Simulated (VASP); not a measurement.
# Cl (Pm-3m) in VASP: a series of runs

Runs on Cl. Level: PBE. Tasks: relaxation of cell and atoms.

All numbers are computed with VASP 6.6.1; they aren't measurements. Logs are shortened: lines on timing, memory, paths and dates and some standing lists are left out, and cuts for length are marked.

**1. The cell of the first run**

Symmetry: Pm-3m, No. 221, cubic system. Conventional cell: a = 2.910 Å, b = 2.910 Å, c = 2.910 Å, α = 90.00°, β = 90.00°, γ = 90.00°. Within 3.8 Å of Cl (site symmetry m-3m) lie 6 Cl at 2.91 Å.

**2. Relaxation of cell and atoms, PBE, target pressure 40 GPa, at which the enthalpy is minimised**

File INCAR:

```
SYSTEM = Cl
PREC     = Accurate       ! precision mode
ENCUT    = 500            ! plane-wave cutoff, eV
EDIFF    = 1E-7           ! SCF threshold, eV
ISMEAR   = -1             ! smearing method
SIGMA    = 0.05           ! smearing width, eV
LREAL    = .FALSE.        ! projectors in reciprocal space
LASPH    = .TRUE.         ! aspherical terms in the spheres
NELM     = 120            ! most SCF steps
ALGO     = Normal         ! electronic algorithm
ISIF     = 3              ! what is computed and relaxed
LWAVE    = .FALSE.        ! write WAVECAR
LCHARG   = .FALSE.        ! write CHGCAR
GGA      = PE             ! functional
IBRION   = 2              ! ionic algorithm
NSW      = 60             ! ionic steps
EDIFFG   = -0.01          ! ionic threshold
PSTRESS  = 400.0        
GGA_COMPAT= .FALSE.      
NELMIN   = 4
```

File KPOINTS:

```
regular mesh
0
G
  16 16 16
  0 0 0
```

File POSCAR:

```
Cl
1.0
    2.9100000000      0.0000000000      0.0000000000
    0.0000000000      2.9100000000      0.0000000000
    0.0000000000      0.0000000000      2.9100000000
Cl
1
Direct
    0.0000000000      0.0000000000      0.0000000000
```

Potentials or basis: VASP PAW PBE potentials, release 64 (Cl).

The run is started by

```console
cat potpaw_PBE.64/Cl/POTCAR > POTCAR
mpirun -np 1 vasp_std > vasp.out
```

OUTCAR:

```text
SYSTEM = Cl
   PREC = Accurate
   ENCUT = 500
   EDIFF = 1E-7
   ISMEAR = -1
   LREAL = .FALSE.
   LASPH = .TRUE.
   NELM = 120
   ISIF = 3
   GGA = PE
   IBRION = 2
   NSW = 60
   EDIFFG = -0.01
   PSTRESS = 400.0
   NELMIN = 4

 ion  position               nearest neighbor table
   1  0.000  0.000  0.000-

  LATTYP: Found a simple cubic cell.
 ALAT       =     2.9100000000

  Lattice vectors:

 A1 = (   2.9100000000,   0.0000000000,   0.0000000000)
 A2 = (   0.0000000000,   2.9100000000,   0.0000000000)
 A3 = (   0.0000000000,   0.0000000000,   2.9100000000)

Analysis of symmetry for initial positions (statically):
=====================================================================
 Subroutine PRICEL returns:
 Original cell was already a primitive cell.

 Routine SETGRP: Setting up the symmetry group for a
 simple cubic supercell.

 Subroutine GETGRP returns: Found 48 space group operations
 (whereof 48 operations were pure point group operations)
 out of a pool of 48 trial point group operations.

The static configuration has the point symmetry O_h .

Analysis of symmetry for dynamics (positions and initial velocities):
=====================================================================
 Subroutine PRICEL returns:
 Original cell was already a primitive cell.

 Routine SETGRP: Setting up the symmetry group for a
 simple cubic supercell.

 Subroutine GETGRP returns: Found 48 space group operations
 (whereof 48 operations were pure point group operations)
 out of a pool of 48 trial point group operations.

The dynamic configuration has the point symmetry O_h .

 Subroutine INISYM returns: Found 48 space group operations
 (whereof 48 operations are pure point group operations),
 and found     1 'primitive' translations

----------------------------------------------------------------------------------------

                                     Primitive cell

  volume of cell :      24.6422

  direct lattice vectors                    reciprocal lattice vectors
     2.910000000  0.000000000  0.000000000     0.343642612  0.000000000  0.000000000
     0.000000000  2.910000000  0.000000000     0.000000000  0.343642612  0.000000000
     0.000000000  0.000000000  2.910000000     0.000000000  0.000000000  0.343642612

  length of vectors
     2.910000000  2.910000000  2.910000000     0.343642612  0.343642612  0.343642612

  position of ions in fractional coordinates (direct lattice)
     0.000000000  0.000000000  0.000000000

  ion indices of the primitive-cell ions
   primitive index   ion index
                 1           1

----------------------------------------------------------------------------------------

 KPOINTS: regular mesh

Automatic generation of k-mesh.
 Grid dimensions read from file:
 generate k-points for:   16   16   16

 Generating k-lattice:

  Cartesian coordinates                     Fractional coordinates (reciprocal lattice)
     0.021477663  0.000000000  0.000000000     0.062500000  0.000000000  0.000000000
     0.000000000  0.021477663  0.000000000     0.000000000  0.062500000  0.000000000
     0.000000000  0.000000000  0.021477663     0.000000000  0.000000000  0.062500000

  Length of vectors
     0.021477663  0.021477663  0.021477663

  Shift w.r.t. Gamma in fractional coordinates (k-lattice)
     0.000000000  0.000000000  0.000000000

 Subroutine IBZKPT returns following result:
 ===========================================

 Found    165 irreducible k-points:

 Following reciprocal coordinates:
            Coordinates               Weight
  0.000000  0.000000  0.000000      1.000000
  0.062500  0.000000  0.000000      6.000000
  0.125000  0.000000  0.000000      6.000000
  0.187500  0.000000  0.000000      6.000000
  0.250000  0.000000  0.000000      6.000000
  0.312500  0.000000  0.000000      6.000000
[... 16 lines left out ...]
  0.437500  0.125000  0.000000     24.000000
  0.500000  0.125000  0.000000     12.000000
 [... further k-points ...]
   k-points           NKPTS =    165   k-points in BZ     NKDIM =    165   number of bands    NBANDS=      7
   number of dos      NEDOS =    301   number of ions     NIONS =      1
   total plane-waves  NPLWV =  13824
   dimension x,y,z NGX =    24 NGY =   24 NGZ =   24
   dimension x,y,z NGXF=    48 NGYF=   48 NGZF=   48
   ions per type =               1
   NGX,Y,Z   is equivalent  to a cutoff of  13.71, 13.71, 13.71 a.u.
   NGXF,Y,Z  is equivalent  to a cutoff of  27.42, 27.42, 27.42 a.u.
 SYSTEM =  Cl
   PREC   = accura    normal or accurate (medium, high low for compatibility)
   ISTART =      0    job   : 0-new  1-cont  2-samecut
   ICHARG =      2    charge: 1-file 2-atom 10-const
   ISPIN  =      1    spin polarized calculation?
   LNONCOLLINEAR =      F non collinear calculations
   LSORBIT =      F    spin-orbit coupling
   LASPH  =      T    aspherical Exc in radial PAW
   ENCUT  =  500.0 eV  36.75 Ry    6.06 a.u.   5.31  5.31  5.31*2*pi/ulx,y,z
   NELM   =    120;   NELMIN=  4; NELMDL= -5     # of ELM steps
   EDIFF  = 0.1E-06   stopping-criterion for ELM
   LREAL  =      F    real-space projection
   EDIFFG = -.1E-01   stopping-criterion for IOM
   NSW    =     60    number of steps for IOM
   IBRION =      2    ionic relax: 0-MD 1-quasi-New 2-CG
   NFREE  =      1    steps in history (QN), initial steepest desc. (CG)
   ISIF   =      3    stress and relaxation
   ISYM   =      2    0-nonsym 1-usesym 2-fastsym
   POTIM  = 0.5000    time-step for ionic-motion
   TEBEG  =    0.0;   TEEND  =   0.0 temperature during run
   PSTRESS=  400.0 pullay stress
   NELECT =       7.0000    total number of electrons
   NUPDOWN=      -1.0000    fix difference up-down
   EMIN   =  10.00;   EMAX   =-10.00  energy-range for DOS
   EFERMI =   0.00;   METHOD = LEGACY
   ISMEAR =    -1;   SIGMA  =   0.05  broadening in eV -4-tet -1-fermi 0-gaus
   EFERMI_NEDOS =   21; number of points for ismear=-14 and -15
   IALGO  =     38    algorithm
   IMIX   =      4    mixing-type and parameters
     AMIX     =   0.40;   BMIX     =  1.00
     AMIX_MAG =   1.60;   BMIX_MAG =  1.00
  volume/ion in A,a.u.               =      24.64       166.29
  Fermi-wavevector in a.u.,A,eV,Ry     =   1.076171  2.033668 15.757499  1.158144
  Thomas-Fermi vector in A             =   2.212048
   LORBIT       =      0    0 simple, 1 ext, 2 COOP (PROOUT), +10 PAW based schemes
   GGA     = PE    functional components
   LHFCALC =     F    Hartree Fock is set to
   AEXX    =    0.0000 exact exchange contribution
   IVDW    =     0    specifies the selected vdW correction
   LEPSILON=     F    determine dielectric tensor
   LRPA    =     F    only Hartree local field effects (RPA)
 conjugate gradient relaxation of ions
 non-spin polarized calculation
  energy-cutoff  :      500.00
  volume of cell :       24.64
 maximum number of plane-waves:       647
 NGX is ok and might be reduce to    24

--------------------------------------- Ionic step        1  -------------------------------------------

 number of electron       7.0000001 magnetization

 Free energy of the ion-electron system (eV)
  ---------------------------------------------------
  ext. energy  EPLUGINS =         0.00000000
  ---------------------------------------------------
  free energy    TOTEN  =        -1.17189236 eV

  energy without entropy =       -1.15970170  energy(sigma->0) =       -1.16579703

 E-fermi :   0.8076     XC(G=0):  -8.6573

 val. band max:        0.7941525022   @ k =   0.2500   0.1250   0.0625
 cond. band min:       0.8314230229   @ k =   0.1250   0.1250   0.0000
 fundamental gap:      0.0372705207
 Fermi energy:         0.8075532419

 k-point     1 :       0.0000    0.0000    0.0000
  band No.  band energies     occupation
      1     -14.5965      2.00000
      2       0.6855      1.83990
      3       0.6855      1.83990
      4       0.6855      1.83990
      5       8.8739      0.00000
      6      11.2498      0.00000
      7      11.2498      0.00000
[... 581 lines left out ...]
  FREE ENERGIE OF THE ION-ELECTRON SYSTEM (eV)
  ---------------------------------------------------
  free  energy   TOTEN  =        -0.8706307492 eV

  energy  without entropy=       -0.8642629446  energy(sigma->0) =       -0.86744685

  enthalpy is  TOTEN    =         3.4551785092 eV   P V=        4.3258092584

[... ionic steps 4 to 14 ...]

--------------------------------------- Ionic step       15  -------------------------------------------

 number of electron       6.9999999 magnetization

------------------------ aborting loop because EDIFF is reached ----------------------------------------

  FORCE on cell =-STRESS in cart. coord.  units (eV):
  Direction    XX          YY          ZZ          XY          YZ          ZX
  --------------------------------------------------------------------------------------
  -------------------------------------------------------------------------------------
  Total        3.8344904      3.8344904      3.8344904     -0.0000000     -0.0000000      0.0000000
  in kB      396.6200353    396.6200353    396.6200353     -0.0000000     -0.0000000      0.0000000
  external PRESSURE =      -3.3799647 kB  Pullay stress =     400.0000000 kB
[... 59 lines left out ...]
  enthalpy is  TOTEN    =         3.3417337992 eV   P V=        3.8487926467

--------------------------------------- Ionic step       17  -------------------------------------------

 number of electron       6.9999999 magnetization

 Free energy of the ion-electron system (eV)
  ---------------------------------------------------
  ext. energy  EPLUGINS =         0.00000000
  ---------------------------------------------------
  free energy    TOTEN  =        -0.51869388 eV

  energy without entropy =       -0.51328747  energy(sigma->0) =       -0.51599068

 E-fermi :   7.3553     XC(G=0): -10.9429

 val. band max:        7.3521611854   @ k =   0.1250   0.1250   0.0000
 cond. band min:       7.3591893795   @ k =   0.3125   0.0625   0.0625
 fundamental gap:      0.0070281940
 Fermi energy:         7.3553009353

 k-point     1 :       0.0000    0.0000    0.0000
  band No.  band energies     occupation
      1     -12.3571      2.00000
      2       7.0299      1.99702
      3       7.0299      1.99702
      4       7.0299      1.99702
      5      15.6495      0.00000
      6      15.6495      0.00000
      7      17.1712      0.00000
[... 258 lines left out ...]
  FREE ENERGIE OF THE ION-ELECTRON SYSTEM (eV)
  ---------------------------------------------------
  free  energy   TOTEN  =        -0.5186938776 eV

  energy  without entropy=       -0.5132874745  energy(sigma->0) =       -0.51599068

  enthalpy is  TOTEN    =         3.3416522995 eV   P V=        3.8603461772

 reached required accuracy - stopping structural energy minimisation
```

It took 2.2 min on 1 thread of Intel Xeon 8481C, shared host; peak memory 0.15 GiB.

What came out:

* Free energy: -0.5187 eV
* Relaxed volume: 15.46 Å³/atom
* Relaxed cell: a = 2.491 Å, b = 2.491 Å, c = 2.491 Å, α = 90.00°, β = 90.00°, γ = 90.00°
* Space group after relaxing (to 0.1 Å): Pm-3m (No. 221)
* Energy change on relaxing (the run minimises the enthalpy): +653.2 meV/atom
* Ionic steps: 17
* Pressure after relaxing: 40.0 GPa
* Band gap on the k mesh: zero (an odd number of electrons rules out a gap without spin polarisation)

Step by step:
```csv
step,energy change (eV),largest force (eV/Å),pressure (GPa),volume (Å³)
1,0.0000,0.0000,-1.62,24.64
2,6.8057,0.0000,296.24,8.14
3,0.3013,0.0000,22.04,17.33
4,0.5584,0.0000,35.28,15.87
5,0.6597,0.0000,40.32,15.44
6,0.6212,0.0000,38.40,15.59
7,0.6230,0.0000,38.50,15.59
8,0.6285,0.0000,38.77,15.56
9,0.6286,0.0000,38.78,15.56
10,0.6289,0.0000,38.79,15.56
11,0.6295,0.0000,38.82,15.56
12,0.6306,0.0000,38.88,15.55
13,0.6328,0.0000,38.99,15.55
14,0.6373,0.0000,39.21,15.53
15,0.6464,0.0000,39.66,15.49
16,0.6648,0.0000,40.58,15.42
17,0.6532,0.0000,40.00,15.46
```

Final structure:
```xyz
1
Lattice="2.4913 0.0000 0.0000 0.0000 2.4913 0.0000 0.0000 0.0000 2.4913" Properties=species:S:1:pos:R:3 pbc="T T T"
Cl    0.0000    0.0000    0.0000
```

Caveat: the cell is relaxed towards a set pressure, so the run minimises the enthalpy, not the energy; the volume moved by over 15 % at a fixed basis, so the end points are rough; an odd number of electrons without spin polarisation forces a metal; a magnetic or distorted state may lie lower.

**3. Relaxation of cell and atoms, PBE, target pressure 60 GPa, at which the enthalpy is minimised**

File INCAR:

```
SYSTEM = Cl
PREC = Accurate
ENCUT = 500
EDIFF = 1E-7
ISMEAR = -1
SIGMA = 0.05
LREAL = .False.
LASPH = .True.
NELM = 120
ALGO = Normal
ISIF = 3
LWAVE = .False.
LCHARG = .False.
GGA = PE
IBRION = 2
NSW = 60
EDIFFG = -0.01
PSTRESS = 600.0
GGA_COMPAT = .False.
NELMIN = 4
```

File KPOINTS:

```
regular mesh
0
Gamma
  16 16 16
  0 0 0
```

POSCAR is that of step 2.

Potentials or basis: VASP PAW PBE potentials, release 64 (Cl).

The run is started by

```console
cat potpaw_PBE.64/Cl/POTCAR > POTCAR
mpirun -np 1 vasp_std > vasp.out
```

Wall time 1.7 min (1 thread of Intel Xeon (Emerald Rapids), shared host); peak memory 0.16 GiB.

It converged, with:

| Item | Value |
| --- | --- |
| Free energy | -0.1097 eV |
| Relaxed volume | 14.13 Å³/atom |
| Relaxed cell | a = 2.418 Å, b = 2.418 Å, c = 2.418 Å, α = 90.00°, β = 90.00°, γ = 90.00° |
| Space group after relaxing (to 0.1 Å) | Pm-3m (No. 221) |
| Energy change on relaxing (the run minimises the enthalpy) | +1062.2 meV/atom |
| Ionic steps | 18 |
| Pressure after relaxing | 60.0 GPa |
| Band gap on the k mesh | zero (an odd number of electrons rules out a gap without spin polarisation) |

Step by step:
| step | energy change (eV) | largest force (eV/Å) | pressure (GPa) | volume (Å³) |
| --- | --- | --- | --- | --- |
| 1 | 0.0000 | 0.0000 | -1.62 | 24.64 |
| 2 | 24.6098 | 0.0000 | 1753.45 | 3.94 |
| 3 | 0.4333 | 0.0000 | 28.94 | 16.49 |
| 4 | 0.7241 | 0.0000 | 43.50 | 15.19 |
| 5 | 1.0944 | 0.0000 | 61.56 | 14.05 |
| 6 | 1.0292 | 0.0000 | 58.38 | 14.22 |
| 7 | 1.0306 | 0.0000 | 58.46 | 14.22 |
| 8 | 1.0349 | 0.0000 | 58.67 | 14.21 |
| 9 | 1.0349 | 0.0000 | 58.67 | 14.21 |
| 10 | 1.0350 | 0.0000 | 58.68 | 14.21 |
| 11 | 1.0353 | 0.0000 | 58.69 | 14.21 |
| 12 | 1.0358 | 0.0000 | 58.71 | 14.21 |
| 13 | 1.0368 | 0.0000 | 58.76 | 14.20 |
| 14 | 1.0388 | 0.0000 | 58.86 | 14.20 |
| 15 | 1.0429 | 0.0000 | 59.06 | 14.19 |
| 16 | 1.0510 | 0.0000 | 59.46 | 14.16 |
| 17 | 1.0675 | 0.0000 | 60.26 | 14.12 |
| 18 | 1.0622 | 0.0000 | 60.00 | 14.13 |

Final structure:
```xyz
1
Lattice="2.4178 0.0000 0.0000 0.0000 2.4178 0.0000 0.0000 0.0000 2.4178" Properties=species:S:1:pos:R:3 pbc="T T T"
Cl    0.0000    0.0000    0.0000
```

Levels at points of the mesh, in eV from the Fermi level:
```tsv
k point	band 1	band 2	band 3	band 4	band 5	band 6	band 7
(0.00, 0.00, 0.00)	-20.91	-0.39	-0.39	-0.39	7.69	7.69	10.29
(0.50, 0.00, 0.00)	-18.03	-10.38	1.12	1.12	9.97	14.13	14.95
(0.50, 0.50, 0.00)	-15.19	-7.99	-7.99	2.41	2.45	14.70	17.12
(0.50, 0.50, 0.50)	-12.27	-5.96	-5.96	-5.96	5.90	5.90	5.90
```

Caveat: the cell is relaxed towards a set pressure, so the run minimises the enthalpy, not the energy; the volume moved by over 15 % at a fixed basis, so the end points are rough; an odd number of electrons without spin polarisation forces a metal; a magnetic or distorted state may lie lower.

The gap in the log of VASP goes by the Fermi energy; the results here count the filled bands.